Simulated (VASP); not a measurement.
Li3AuO, 5 atoms in the cell. The structure is cubic, space group Pm-3m (No. 221). Conventional cell: a = 3.840 Å, b = 3.840 Å, c = 3.840 Å, α = 90.00°, β = 90.00°, γ = 90.00°. Within 2.5 Å of Li (site symmetry 4/mmm) lie 2 O at 1.92 Å. Au (site symmetry m-3m) has 12 Li at 2.72 Å and 8 O at 3.33 Å within 3.6 Å. Within 2.5 Å of O (site symmetry m-3m) lie 6 Li at 1.92 Å. 

* Program: VASP 6.6.1
* Task: single point
* Functional: PBEsol
* Potentials or basis: VASP PAW PBE potentials, release 64 (Li_sv, Au, O)
* Cutoff: 750 eV
* k mesh: 6 × 6 × 6
* Occupations: fermi-dirac, width 0.1 eV
* Spin: non-collinear spin, zero start, spin-orbit coupling
* Starting moments: [[0.0, 0.0, 0.0], [0.0, 0.0, 0.0], [0.0, 0.0, 0.0], [0.0, 0.0, 0.0], [0.0, 0.0, 0.0]] μB
* Dipole correction: no
* Further INCAR settings: ALGO = Normal; EDIFF = 1e-06; NBANDS = 41

Potentials or basis: VASP PAW PBE potentials, release 64 (Li_sv, Au, O).

Run with:

```bash
$ cat potpaw_PBE.64/Li_sv/POTCAR potpaw_PBE.64/Au/POTCAR potpaw_PBE.64/O/POTCAR > POTCAR
$ mpirun -np 1 vasp_ncl > vasp.out
```

Hardware: 1 thread of Intel Xeon 8259CL, with other jobs on the host.

**Question.** How long does it take, and how much memory?

**Answer.** Run time: 6.3 min on 1 thread of Intel Xeon 8259CL, on a shared host, peak memory 0.45 GiB. Counts: scf iterations 15, k points 20.
